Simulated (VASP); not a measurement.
# Os (Fm-3m) in VASP: further runs

Runs on Os. Level: PBE. Tasks: electric field gradients.

Program: VASP 6.6.1. These are calculated values, not measurements. Logs are shortened: lines on timing, memory, paths and dates and some standing lists are left out, and cuts for length are marked.

### Step 1. The cell of the first run

Symmetry: Fm-3m, No. 225, cubic system. Conventional cell: a = 3.778 Å, b = 3.778 Å, c = 3.778 Å, α = 90.00°, β = 90.00°, γ = 90.00°. Os (site symmetry m-3m) has 12 Os at 2.67 Å within 3.5 Å.

### Step 2. Electric field gradients, PBE (volume scaled by 0.9405)

INCAR

```
SYSTEM = Os
PREC = Accurate
ENCUT = 520
EDIFF = 1E-8
ISMEAR = -1
SIGMA = 0.05
LREAL = .FALSE.
LASPH = .TRUE.
NELM = 80
ALGO = Normal
ISIF = 2
LWAVE = .FALSE.
LCHARG = .FALSE.
GGA = PE
LEFG = .TRUE.
NBANDS = 10
```

KPOINTS

```
regular mesh
0
G
  17 17 17
  0 0 0
```

POSCAR

```
Os
1.0
    0.0000000000      1.8892206572      1.8892206572
    1.8892206572      0.0000000000      1.8892206572
    1.8892206572      1.8892206572      0.0000000000
Os
1
Direct
    0.0000000000      0.0000000000      0.0000000000
```

Potentials or basis: VASP PAW PBE potentials, release 64 (Os).

Started as:

```bash
cat potpaw_PBE.64/Os/POTCAR > POTCAR
mpirun -np 1 vasp_std > vasp.out
```

OUTCAR:

```text
SYSTEM = Os
   PREC = Accurate
   ENCUT = 520
   EDIFF = 1E-8
   ISMEAR = -1
   LREAL = .FALSE.
   LASPH = .TRUE.
   NELM = 80
   ISIF = 2
   GGA = PE

 ion  position               nearest neighbor table
   1  0.000  0.000  0.000-

  LATTYP: Found a face centered cubic cell.
 ALAT       =     3.7784413144

  Lattice vectors:

 A1 = (   0.0000000000,   1.8892206572,   1.8892206572)
 A2 = (   1.8892206572,   0.0000000000,   1.8892206572)
 A3 = (   1.8892206572,   1.8892206572,   0.0000000000)

Analysis of symmetry for initial positions (statically):
=====================================================================
 Subroutine PRICEL returns:
 Original cell was already a primitive cell.

 Routine SETGRP: Setting up the symmetry group for a
 face centered cubic supercell.

 Subroutine GETGRP returns: Found 48 space group operations
 (whereof 48 operations were pure point group operations)
 out of a pool of 48 trial point group operations.

The static configuration has the point symmetry O_h .

Analysis of symmetry for dynamics (positions and initial velocities):
=====================================================================
 Subroutine PRICEL returns:
 Original cell was already a primitive cell.

 Routine SETGRP: Setting up the symmetry group for a
 face centered cubic supercell.

 Subroutine GETGRP returns: Found 48 space group operations
 (whereof 48 operations were pure point group operations)
 out of a pool of 48 trial point group operations.

The dynamic configuration has the point symmetry O_h .

 Subroutine INISYM returns: Found 48 space group operations
 (whereof 48 operations are pure point group operations),
 and found     1 'primitive' translations

----------------------------------------------------------------------------------------

                                     Primitive cell

  volume of cell :      13.4858

  direct lattice vectors                    reciprocal lattice vectors
     0.000000000  1.889220657  1.889220657    -0.264659397  0.264659397  0.264659397
     1.889220657  0.000000000  1.889220657     0.264659397 -0.264659397  0.264659397
     1.889220657  1.889220657  0.000000000     0.264659397  0.264659397 -0.264659397

  length of vectors
     2.671761476  2.671761476  2.671761476     0.458403522  0.458403522  0.458403522

  position of ions in fractional coordinates (direct lattice)
     0.000000000  0.000000000  0.000000000

  ion indices of the primitive-cell ions
   primitive index   ion index
                 1           1

----------------------------------------------------------------------------------------

 KPOINTS: regular mesh

Automatic generation of k-mesh.
 Grid dimensions read from file:
 generate k-points for:   17   17   17

 Generating k-lattice:

  Cartesian coordinates                     Fractional coordinates (reciprocal lattice)
    -0.015568200  0.015568200  0.015568200     0.058823529  0.000000000  0.000000000
     0.015568200 -0.015568200  0.015568200     0.000000000  0.058823529  0.000000000
     0.015568200  0.015568200 -0.015568200     0.000000000  0.000000000  0.058823529

  Length of vectors
     0.026964913  0.026964913  0.026964913

  Shift w.r.t. Gamma in fractional coordinates (k-lattice)
     0.000000000  0.000000000  0.000000000

 Subroutine IBZKPT returns following result:
 ===========================================

 Found    165 irreducible k-points:

 Following reciprocal coordinates:
            Coordinates               Weight
  0.000000  0.000000  0.000000      1.000000
  0.058824  0.000000  0.000000      8.000000
  0.117647  0.000000  0.000000      8.000000
  0.176471  0.000000  0.000000      8.000000
  0.235294  0.000000  0.000000      8.000000
  0.294118  0.000000  0.000000      8.000000
[... 16 lines left out ...]
 -0.176471  0.058824  0.000000     24.000000
 -0.117647  0.058824  0.000000     24.000000
 [... further k-points ...]
   k-points           NKPTS =    165   k-points in BZ     NKDIM =    165   number of bands    NBANDS=     10
   number of dos      NEDOS =    301   number of ions     NIONS =      1
   total plane-waves  NPLWV =   8000
   dimension x,y,z NGX =    20 NGY =   20 NGZ =   20
   dimension x,y,z NGXF=    40 NGYF=   40 NGZF=   40
   ions per type =               1
   NGX,Y,Z   is equivalent  to a cutoff of  12.44, 12.44, 12.44 a.u.
   NGXF,Y,Z  is equivalent  to a cutoff of  24.89, 24.89, 24.89 a.u.
 SYSTEM =  Os
   PREC   = accura    normal or accurate (medium, high low for compatibility)
   ISTART =      0    job   : 0-new  1-cont  2-samecut
   ICHARG =      2    charge: 1-file 2-atom 10-const
   ISPIN  =      1    spin polarized calculation?
   LNONCOLLINEAR =      F non collinear calculations
   LSORBIT =      F    spin-orbit coupling
   LASPH  =      T    aspherical Exc in radial PAW
   ENCUT  =  520.0 eV  38.22 Ry    6.18 a.u.   4.97  4.97  4.97*2*pi/ulx,y,z
   NELM   =     80;   NELMIN=  2; NELMDL= -5     # of ELM steps
   EDIFF  = 0.1E-07   stopping-criterion for ELM
   LREAL  =      F    real-space projection
   EDIFFG = 0.1E-06   stopping-criterion for IOM
   NSW    =      0    number of steps for IOM
   IBRION =     -1    ionic relax: 0-MD 1-quasi-New 2-CG
   NFREE  =      0    steps in history (QN), initial steepest desc. (CG)
   ISIF   =      2    stress and relaxation
   ISYM   =      2    0-nonsym 1-usesym 2-fastsym
   POTIM  = 0.5000    time-step for ionic-motion
   TEBEG  =    0.0;   TEEND  =   0.0 temperature during run
   PSTRESS=    0.0 pullay stress
   NELECT =       8.0000    total number of electrons
   NUPDOWN=      -1.0000    fix difference up-down
   EMIN   =  10.00;   EMAX   =-10.00  energy-range for DOS
   EFERMI =   0.00;   METHOD = LEGACY
   ISMEAR =    -1;   SIGMA  =   0.05  broadening in eV -4-tet -1-fermi 0-gaus
   EFERMI_NEDOS =   21; number of points for ismear=-14 and -15
   IALGO  =     38    algorithm
   IMIX   =      4    mixing-type and parameters
     AMIX     =   0.40;   BMIX     =  1.00
     AMIX_MAG =   1.60;   BMIX_MAG =  1.00
  volume/ion in A,a.u.               =      13.49        91.01
  Fermi-wavevector in a.u.,A,eV,Ry     =   1.375558  2.599427 25.744386  1.892159
  Thomas-Fermi vector in A             =   2.500883
   LORBIT       =      0    0 simple, 1 ext, 2 COOP (PROOUT), +10 PAW based schemes
   GGA     = PE    functional components
   LHFCALC =     F    Hartree Fock is set to
   AEXX    =    0.0000 exact exchange contribution
   IVDW    =     0    specifies the selected vdW correction
   LEPSILON=     F    determine dielectric tensor
   LRPA    =     F    only Hartree local field effects (RPA)
 non-spin polarized calculation
  energy-cutoff  :      520.00
  volume of cell :       13.49
 maximum number of plane-waves:       374
   NGX =  9   NGY =  9   NGZ =  9

 number of electron       8.0000000 magnetization

 Free energy of the ion-electron system (eV)
  ---------------------------------------------------
  ext. energy  EPLUGINS =         0.00000000
  ---------------------------------------------------
  free energy    TOTEN  =       -11.03812158 eV

  energy without entropy =      -11.02946713  energy(sigma->0) =      -11.03379436

 E-fermi :   9.9142     XC(G=0): -14.2693

 val. band max:        9.9124681201   @ k =   0.4706   0.2941   0.0000
 cond. band min:       9.9157263451   @ k =   0.0588   0.0000   0.0000
 fundamental gap:      0.0032582251
 Fermi energy:         9.9141898205

 k-point     1 :       0.0000    0.0000    0.0000
  band No.  band energies     occupation
      1      -1.2477      2.00000
      2       6.7405      2.00000
      3       6.7405      2.00000
      4       6.7405      2.00000
      5       9.9751      0.45646
      6       9.9751      0.45646
      7      24.1303      0.00000
      8      30.1778      0.00000
      9      30.1778      0.00000
     10      30.1778      0.00000

 k-point     2 :       0.0588    0.0000    0.0000
  band No.  band energies     occupation
      1      -1.0781      2.00000
      2       6.6344      2.00000
      3       6.8188      2.00000
      4       6.8188      2.00000
      5       9.9157      0.98464
      6       9.9157      0.98464
      7      24.4517      0.00000
      8      29.3192      0.00000
      9      30.4828      0.00000
     10      30.4828      0.00000
[... 274 lines left out ...]
 k-point    24 :      -0.1176    0.0588    0.0000
  band No.  band energies     occupation
      1      -0.2287      2.00000
      2       6.1451      2.00000
      3       7.1625      2.00000
      4       7.1972      2.00000
      5       9.4065      1.99992
      6      10.0522      0.11910
      7      25.9288      0.00000
      8      27.3000      0.00000
      9      31.0723      0.00000
     10      32.5108      0.00000

 [... further k-points ...]

------------------------ aborting loop because EDIFF is reached ----------------------------------------

  FORCE on cell =-STRESS in cart. coord.  units (eV):
  Direction    XX          YY          ZZ          XY          YZ          ZX
  --------------------------------------------------------------------------------------
  -------------------------------------------------------------------------------------
  Total        2.3765736      2.3765736      2.3765736      0.0000000     -0.0000000      0.0000000
  in kB      282.3474036    282.3474036    282.3474036      0.0000000     -0.0000000      0.0000000
  external PRESSURE =     282.3474036 kB  Pullay stress =       0.0000000 kB

 VOLUME and BASIS-vectors are now :
 -----------------------------------------------------------------------------
  energy-cutoff  :      520.00
  volume of cell :       13.49
      direct lattice vectors                 reciprocal lattice vectors
     0.000000000  1.889220657  1.889220657    -0.264659397  0.264659397  0.264659397
     1.889220657  0.000000000  1.889220657     0.264659397 -0.264659397  0.264659397
     1.889220657  1.889220657  0.000000000     0.264659397  0.264659397 -0.264659397

 POSITION                                       TOTAL-FORCE (eV/Angst)
 -----------------------------------------------------------------------------------
      0.00000      0.00000      0.00000         0.000000      0.000000     -0.000000
 -----------------------------------------------------------------------------------
    total drift:                                0.000000      0.000000     -0.000000

  FREE ENERGIE OF THE ION-ELECTRON SYSTEM (eV)
  ---------------------------------------------------
  free  energy   TOTEN  =       -11.0381215753 eV

  energy  without entropy=      -11.0294671349  energy(sigma->0) =      -11.03379436

 Electric field gradients (V/A^2)
---------------------------------------------------------------------
 ion       V_xx      V_yy      V_zz      V_xy      V_xz      V_yz
---------------------------------------------------------------------
   1      -0.000    -0.000     0.000    -0.000    -0.000    -0.000
---------------------------------------------------------------------

 Electric field gradients after diagonalization (V/A^2)
 (convention: |V_zz| > |V_xx| > |V_yy|)
----------------------------------------------------------------------
 ion       V_xx      V_yy      V_zz     asymmetry (V_yy - V_xx)/ V_zz
----------------------------------------------------------------------
   1       0.000     0.000    -0.000       0.000
----------------------------------------------------------------------

           NMR quadrupolar parameters

 Cq : quadrupolar parameter    Cq=e*Q*V_zz/h
 eta: asymmetry parameters     (V_yy - V_xx)/ V_zz
 Q  : nuclear electric quadrupole moment in mb (millibarn)
----------------------------------------------------------------------
 ion       Cq(MHz)       eta       Q (mb)
----------------------------------------------------------------------
   1      -0.000       0.000       1.000
----------------------------------------------------------------------
```

Run time: 16 s. Hardware: 1 thread of Intel Xeon Platinum 8259CL at 2.50GHz (Skylake/Cascade Lake), shared host; peak memory 0.14 GiB.

Results:

* Free energy: -11.0381 eV
* Pressure: 28.2 GPa
* Band gap on the k mesh: zero (band 4 reaches 12.48 eV, above the bottom of band 5 at 8.28 eV)

Caveat: without QUAD_EFG the Cq values of the log hold for a quadrupole moment of 1 mb, not for the nuclei; spin-orbit coupling is left out, which moves the levels of the heavy elements.

(Part 1 of 2 ends here.)
